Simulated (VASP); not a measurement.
# Ga11O18 (a cell with a defect) (vacancy hop of Ga) in VASP: single point with PBE

Aim: the single point of Ga11O18 (a cell with a defect) (vacancy hop of Ga) with PBE.

Everything below comes from runs of VASP 6.6.1. Logs are shortened: lines on timing, memory, paths and dates and some standing lists are left out, and cuts for length are marked.

### 1 The cell of the first run

The cell holds a defect, 29 atoms: a = 9.250 Å, b = 5.877 Å, c = 6.416 Å, α = 103.29°, β = 103.90°, γ = 90.00°.

### 2 Single point, PBE

INCAR reads:

```
ALGO = Normal ; EDIFF = 1E-6
ENCUT = 520 ; GGA = PE
GGA_COMPAT = F ; ISIF = 2
ISMEAR = -1 ; LASPH = T
LCHARG = T ; LELF = T
LREAL = F ; LVHAR = T
LWAVE = F ; NBANDS = 146
NELECT = 254.0 ; NELM = 120
PREC = Accurate ; SIGMA = 0.01
```

KPOINTS reads:

```
Automatic mesh
0
Gamma
  2 2 2
  0.5 0.5 0.5
```

POSCAR reads:

```
Ga11O18
1.0
    0.0000000000      9.2496621800      0.0000000000
   -1.3977182400      0.0000000000      5.7085775500
    6.2279771500     -1.5416103600      0.0067278600
Ga O
11 18
Direct
    0.3498074800      0.7012177200      0.7747026000
    0.2119849900      0.3225103000      0.3102411000
    0.2976733800      0.2007560500      0.8212618500
    0.0382723400      0.7852345400      0.1594445600
    0.5520842800      0.3257508600      0.3267104100
    0.6337084300      0.1913873700      0.8108960700
    0.3697030200      0.8095025000      0.2566239500
    0.7750754000      0.6848049300      0.6765903400
    0.8910220200      0.3245583700      0.3198881700
    0.9555542800      0.1972475500      0.8016175600
    0.6978424700      0.7977612300      0.1743996200
    0.1967998100      0.7558111100      0.0244731700
    0.1549139700      0.2417929600      0.9784594100
    0.2679274400      0.4106274000      0.6451367000
    0.0535011500      0.5442967100      0.3065010100
    0.0531953700      0.1005323900      0.3140569500
    0.2808084800      0.9157073000      0.6270980100
    0.4916937900      0.7541092200      0.0409937400
    0.4939114300      0.2563018200      0.9884115700
    0.6209164000      0.4201041300      0.6502223800
    0.3858092500      0.5391732300      0.3437046400
    0.3879842700      0.1243584800      0.3345575000
    0.6048361100      0.8834190200      0.6673462500
    0.8361629200      0.7451541700      0.0052689900
    0.8270966200      0.2571875900      0.9941050600
    0.9222937200      0.4232476800      0.6383664200
    0.7159746300      0.5636758000      0.3312599700
    0.7149996600      0.1111547900      0.3035698000
    0.9169118600      0.8979945500      0.6485084900
```

Potentials or basis: VASP PAW PBE potentials, release 64 (Ga_d, O).

Run with:

```bash
$ cat potpaw_PBE.64/Ga_d/POTCAR potpaw_PBE.64/O/POTCAR > POTCAR
$ mpirun -np 1 vasp_std > vasp.out
```

OUTCAR:

```text
EDIFF = 1E-6
   ENCUT = 520
   GGA = PE
   ISIF = 2
   ISMEAR = -1
   LASPH = T
   LREAL = F
   NELECT = 254.0
   NELM = 120
   PREC = Accurate

 ion  position               nearest neighbor table
   1  0.350  0.701  0.775-  17 1.78  14 1.80  18 1.85  12 2.35
   2  0.212  0.323  0.310-  15 1.96  16 1.97  21 1.99  22 2.00  13 2.01  14 2.03
   3  0.298  0.201  0.821-  17 1.82  13 1.83  14 1.83  19 1.86
   4  0.038  0.785  0.159-  15 1.86  12 1.86  16 1.88  24 1.88
   5  0.552  0.326  0.327-  22 1.94  20 1.96  28 1.98  21 1.99  19 2.05  27 2.05
   6  0.634  0.191  0.811-  23 1.82  20 1.86  25 1.87  19 1.90
   7  0.370  0.810  0.257-  21 1.80  22 1.80  12 1.87  18 1.96
   8  0.775  0.685  0.677-  29 1.88  23 1.96  24 1.99  20 2.06  26 2.07  27 2.10
   9  0.891  0.325  0.320-  26 1.94  25 1.98  16 2.00  15 2.01  28 2.02  27 2.15
  10  0.956  0.197  0.802-  29 1.80  26 1.85  25 1.89  13 1.90
  11  0.698  0.798  0.174-  28 1.83  24 1.85  27 1.87  18 1.88
  12  0.197  0.756  0.024-   4 1.86   7 1.87   1 2.35
  13  0.155  0.242  0.978-   3 1.83  10 1.90   2 2.01
  14  0.268  0.411  0.645-   1 1.80   3 1.83   2 2.03
  15  0.054  0.544  0.307-   4 1.86   2 1.96   9 2.01
  16  0.053  0.101  0.314-   4 1.88   2 1.97   9 2.00
  17  0.281  0.916  0.627-   1 1.78   3 1.82
  18  0.492  0.754  0.041-   1 1.85  11 1.88   7 1.96
  19  0.494  0.256  0.988-   3 1.86   6 1.90   5 2.05
  20  0.621  0.420  0.650-   6 1.86   5 1.96   8 2.06
  21  0.386  0.539  0.344-   7 1.80   2 1.99   5 1.99
  22  0.388  0.124  0.335-   7 1.80   5 1.94   2 2.00
  23  0.605  0.883  0.667-   6 1.82   8 1.96
  24  0.836  0.745  0.005-  11 1.85   4 1.88   8 1.99
  25  0.827  0.257  0.994-   6 1.87  10 1.89   9 1.98
  26  0.922  0.423  0.638-  10 1.85   9 1.94   8 2.07
  27  0.716  0.564  0.331-  11 1.87   5 2.05   8 2.10   9 2.15
  28  0.715  0.111  0.304-  11 1.83   5 1.98   9 2.02
  29  0.917  0.898  0.649-  10 1.80   8 1.88

  LATTYP: Found a triclinic cell.
 ALAT       =     5.8771994966
 B/A-ratio  =     1.6412011407
 C/A-ratio  =     2.7541529852
 COS(alpha) =     0.0064926560
 COS(beta)  =     0.5439765005
 COS(gamma) =     0.7621873503

  Lattice vectors:

 A1 = (   1.3977182400,   0.0000000000,  -5.7085775500)
 A2 = (   7.6256953900,  -1.5416103600,  -5.7018496900)
 A3 = (  -9.6605178200,  -6.1664414600, -11.4306108200)

Analysis of symmetry for initial positions (statically):
=====================================================================
 Subroutine PRICEL returns:
 Original cell was already a primitive cell.

 Routine SETGRP: Setting up the symmetry group for a
 triclinic supercell.

 Subroutine GETGRP returns: Found  1 space group operations
 (whereof  1 operations were pure point group operations)
 out of a pool of  2 trial point group operations.

The static configuration has the point symmetry C_1 .

Analysis of symmetry for dynamics (positions and initial velocities):
=====================================================================
 Subroutine PRICEL returns:
 Original cell was already a primitive cell.

 Routine SETGRP: Setting up the symmetry group for a
 triclinic supercell.

 Subroutine GETGRP returns: Found  1 space group operations
 (whereof  1 operations were pure point group operations)
 out of a pool of  2 trial point group operations.

The dynamic configuration has the point symmetry C_1 .

 Subroutine INISYM returns: Found  1 space group operations
 (whereof  1 operations are pure point group operations),
 and found     1 'primitive' translations

----------------------------------------------------------------------------------------

                                     Primitive cell

  volume of cell :     328.9392

  direct lattice vectors                    reciprocal lattice vectors
     0.000000000  9.249662180  0.000000000     0.026753887  0.108112056  0.006550563
    -1.397718240  0.000000000  5.708577550    -0.000189185  0.000000000  0.175128666
     6.227977150 -1.541610360  0.006727860     0.160523321  0.000000000  0.039303377

  length of vectors
     9.249662180  5.877199497  6.415941641     0.111565663  0.175128768  0.165264914

  position of ions in fractional coordinates (direct lattice)
     0.349807480  0.701217720  0.774702600
     0.211984990  0.322510300  0.310241100
     0.297673380  0.200756050  0.821261850
     0.038272340  0.785234540  0.159444560
     0.552084280  0.325750860  0.326710410
     0.633708430  0.191387370  0.810896070
[... 21 lines left out ...]
     0.714999660  0.111154790  0.303569800
     0.916911860  0.897994550  0.648508490

  ion indices of the primitive-cell ions
   primitive index   ion index
                 1           1
                 2           2
                 3           3
                 4           4
                 5           5
                 6           6
[... 21 lines left out ...]
                28          28
                29          29

----------------------------------------------------------------------------------------

 KPOINTS: Automatic mesh

Automatic generation of k-mesh.
 Grid dimensions read from file:
 generate k-points for:    2    2    2

 Generating k-lattice:

  Cartesian coordinates                     Fractional coordinates (reciprocal lattice)
     0.013376943  0.054056028  0.003275281     0.500000000  0.000000000  0.000000000
    -0.000094593  0.000000000  0.087564333     0.000000000  0.500000000  0.000000000
     0.080261660  0.000000000  0.019651688     0.000000000 -0.000000000  0.500000000

  Length of vectors
     0.055782831  0.087564384  0.082632457

  Shift w.r.t. Gamma in fractional coordinates (k-lattice)
     0.500000000  0.500000000  0.500000000

 Subroutine IBZKPT returns following result:
 ===========================================

 Found      4 irreducible k-points:

 Following reciprocal coordinates:
            Coordinates               Weight
  0.250000  0.250000  0.250000      2.000000
 -0.250000  0.250000  0.250000      2.000000
  0.250000 -0.250000  0.250000      2.000000
 -0.250000 -0.250000  0.250000      2.000000
   k-points           NKPTS =      4   k-points in BZ     NKDIM =      4   number of bands    NBANDS=    146
   number of dos      NEDOS =    301   number of ions     NIONS =     29
   total plane-waves  NPLWV = 161280
   dimension x,y,z NGX =    70 NGY =   48 NGZ =   48
   dimension x,y,z NGXF=   140 NGYF=   96 NGZF=   96
   ions per type =              11  18
   NGX,Y,Z   is equivalent  to a cutoff of  12.58, 13.58, 12.44 a.u.
   NGXF,Y,Z  is equivalent  to a cutoff of  25.16, 27.16, 24.87 a.u.
 SYSTEM =  unknown system
   PREC   = accura    normal or accurate (medium, high low for compatibility)
   ISTART =      0    job   : 0-new  1-cont  2-samecut
   ICHARG =      2    charge: 1-file 2-atom 10-const
   ISPIN  =      1    spin polarized calculation?
   LNONCOLLINEAR =      F non collinear calculations
   LSORBIT =      F    spin-orbit coupling
   LASPH  =      T    aspherical Exc in radial PAW
   ENCUT  =  520.0 eV  38.22 Ry    6.18 a.u.  17.20 10.93 11.93*2*pi/ulx,y,z
   NELM   =    120;   NELMIN=  2; NELMDL= -5     # of ELM steps
   EDIFF  = 0.1E-05   stopping-criterion for ELM
   LREAL  =      F    real-space projection
   EDIFFG = 0.1E-04   stopping-criterion for IOM
   NSW    =      0    number of steps for IOM
   IBRION =     -1    ionic relax: 0-MD 1-quasi-New 2-CG
   NFREE  =      0    steps in history (QN), initial steepest desc. (CG)
   ISIF   =      2    stress and relaxation
   ISYM   =      2    0-nonsym 1-usesym 2-fastsym
   POTIM  = 0.5000    time-step for ionic-motion
   TEBEG  =    0.0;   TEEND  =   0.0 temperature during run
   PSTRESS=    0.0 pullay stress
   NELECT =     254.0000    total number of electrons
   NUPDOWN=      -1.0000    fix difference up-down
   EMIN   =  10.00;   EMAX   =-10.00  energy-range for DOS
   EFERMI =   0.00;   METHOD = LEGACY
   ISMEAR =    -1;   SIGMA  =   0.01  broadening in eV -4-tet -1-fermi 0-gaus
   EFERMI_NEDOS =   21; number of points for ismear=-14 and -15
   IALGO  =     38    algorithm
   IMIX   =      4    mixing-type and parameters
     AMIX     =   0.40;   BMIX     =  1.00
     AMIX_MAG =   1.60;   BMIX_MAG =  1.00
  volume/ion in A,a.u.               =      11.34        76.54
  Fermi-wavevector in a.u.,A,eV,Ry     =   1.501922  2.838222 30.691630  2.255771
  Thomas-Fermi vector in A             =   2.613230
   LORBIT       =      0    0 simple, 1 ext, 2 COOP (PROOUT), +10 PAW based schemes
   GGA     = PE    functional components
   LHFCALC =     F    Hartree Fock is set to
   AEXX    =    0.0000 exact exchange contribution
   IVDW    =     0    specifies the selected vdW correction
   LEPSILON=     F    determine dielectric tensor
   LRPA    =     F    only Hartree local field effects (RPA)
 non-spin polarized calculation
  energy-cutoff  :      520.00
  volume of cell :      328.94
 maximum number of plane-waves:      8867
 NGX is ok and might be reduce to    70
   NGX = 35   NGY = 21   NGZ = 23

 number of electron     253.9999984 magnetization

 Free energy of the ion-electron system (eV)
  ---------------------------------------------------
  ext. energy  EPLUGINS =         0.00000000
  ---------------------------------------------------
  free energy    TOTEN  =      -156.52432643 eV

  energy without entropy =     -156.52432643  energy(sigma->0) =     -156.52432643

 E-fermi :   3.7489     XC(G=0): -11.1895

 val. band max:        3.4304134963   @ k =  -0.2500   0.2500   0.2500
 cond. band min:       6.3952983289   @ k =  -0.2500  -0.2500   0.2500
 fundamental gap:      2.9648848326
 Fermi energy:         3.7488612663

 k-point     1 :       0.2500    0.2500    0.2500
  band No.  band energies     occupation
      1     -15.6309      2.00000
      2     -15.4120      2.00000
      3     -15.1818      2.00000
      4     -15.0436      2.00000
      5     -14.8728      2.00000
      6     -14.8135      2.00000
[... 131 lines left out ...]
    138      10.3517      0.00000
    139      10.6693      0.00000

 k-point     2 :      -0.2500    0.2500    0.2500
  band No.  band energies     occupation
      1     -15.6575      2.00000
      2     -15.3723      2.00000
      3     -15.1830      2.00000
      4     -15.0049      2.00000
      5     -14.9157      2.00000
      6     -14.8157      2.00000
[... 131 lines left out ...]
    138      10.1548      0.00000
    139      10.6447      0.00000

 k-point     3 :       0.2500   -0.2500    0.2500
  band No.  band energies     occupation
      1     -15.7001      2.00000
      2     -15.3696      2.00000
      3     -15.1776      2.00000
      4     -15.0329      2.00000
      5     -14.8339      2.00000
      6     -14.7674      2.00000
[... 131 lines left out ...]
    138      10.2960      0.00000
    139      10.5118      0.00000

 k-point     4 :      -0.2500   -0.2500    0.2500
  band No.  band energies     occupation
      1     -15.7190      2.00000
      2     -15.3099      2.00000
      3     -15.2176      2.00000
      4     -15.0089      2.00000
      5     -14.8453      2.00000
      6     -14.7633      2.00000
[... 131 lines left out ...]
    138      10.2301      0.00000
    139      10.4595      0.00000
 [bands above 139 left out]

------------------------ aborting loop because EDIFF is reached ----------------------------------------

  FORCE on cell =-STRESS in cart. coord.  units (eV):
  Direction    XX          YY          ZZ          XY          YZ          ZX
  --------------------------------------------------------------------------------------
  -------------------------------------------------------------------------------------
  Total       32.4860192     30.0563791     43.3099809      1.9681397      0.4497961     -2.2836175
  in kB      158.2309508    146.3968054    210.9516531      9.5862964      2.1908397    -11.1229070
  external PRESSURE =     171.8598031 kB  Pullay stress =       0.0000000 kB

 VOLUME and BASIS-vectors are now :
 -----------------------------------------------------------------------------
  energy-cutoff  :      520.00
  volume of cell :      328.94
      direct lattice vectors                 reciprocal lattice vectors
     0.000000000  9.249662180  0.000000000     0.026753887  0.108112056  0.006550563
    -1.397718240  0.000000000  5.708577550    -0.000189185  0.000000000  0.175128666
     6.227977150 -1.541610360  0.006727860     0.160523321  0.000000000  0.039303377

 POSITION                                       TOTAL-FORCE (eV/Angst)
 -----------------------------------------------------------------------------------
      3.84473      2.04131      4.00817         0.009672      0.016603     -0.021417
      1.48140      1.48252      1.84316         0.027601      0.017137      0.004197
      4.83420      1.48731      1.15156        -0.021826     -0.021760     -0.031239
     -0.10452      0.10820      4.48364         0.021321     -0.006359      0.028823
      1.57944      4.60293      1.86177        -0.006291     -0.008763     -0.009747
      4.78274      4.61150      1.09801        -0.011171     -0.015552     -0.005060
[... 21 lines left out ...]
      1.73526      6.14552      0.63658         0.008227     -0.049223     -0.026853
      2.78375      7.48138      5.13063        -0.054896      0.066224     -0.008288
 -----------------------------------------------------------------------------------
    total drift:                                0.003056      0.000479     -0.000078

  FREE ENERGIE OF THE ION-ELECTRON SYSTEM (eV)
  ---------------------------------------------------
  free  energy   TOTEN  =      -156.5243264264 eV

  energy  without entropy=     -156.5243264264  energy(sigma->0) =     -156.52432643
```

Run time: 5 min. Hardware: 1 thread of AMD EPYC 9R45 (Zen 5), shared host; peak memory 0.41 GiB.

Results:

- Free energy: -156.5243 eV
- Largest force: 0.086 eV/Å

Forces in eV/Å, atoms in the order of the input:
```
Ga   0.010  0.017 -0.021
Ga   0.028  0.017  0.004
Ga  -0.022 -0.022 -0.031
Ga   0.021 -0.006  0.029
Ga  -0.006 -0.009 -0.010
Ga  -0.011 -0.016 -0.005
Ga   0.055 -0.015  0.039
Ga   0.009 -0.006 -0.017
Ga   0.007 -0.002  0.009
Ga  -0.003  0.006 -0.014
Ga   0.005  0.031  0.033
O   -0.043  0.046 -0.002
O    0.022 -0.014  0.011
O   -0.019 -0.014  0.002
O    0.008 -0.041  0.024
O    0.018 -0.025 -0.044
O   -0.051 -0.033  0.027
O   -0.044  0.034 -0.017
O    0.032  0.013  0.014
O    0.028 -0.035  0.029
O   -0.011  0.006 -0.010
O    0.022  0.029 -0.011
O   -0.008 -0.037 -0.017
O   -0.022  0.006 -0.006
O    0.027  0.025  0.006
O   -0.008  0.037  0.011
O    0.004 -0.010  0.005
O    0.008 -0.049 -0.027
O   -0.055  0.066 -0.008
```

Caveat: the k points lie up to 0.55 Å⁻¹ apart; the cell carries a net charge on a neutralising background, which shifts energy and pressure; the cell is charged against a uniform background, so pressure and absolute levels hang on convention.
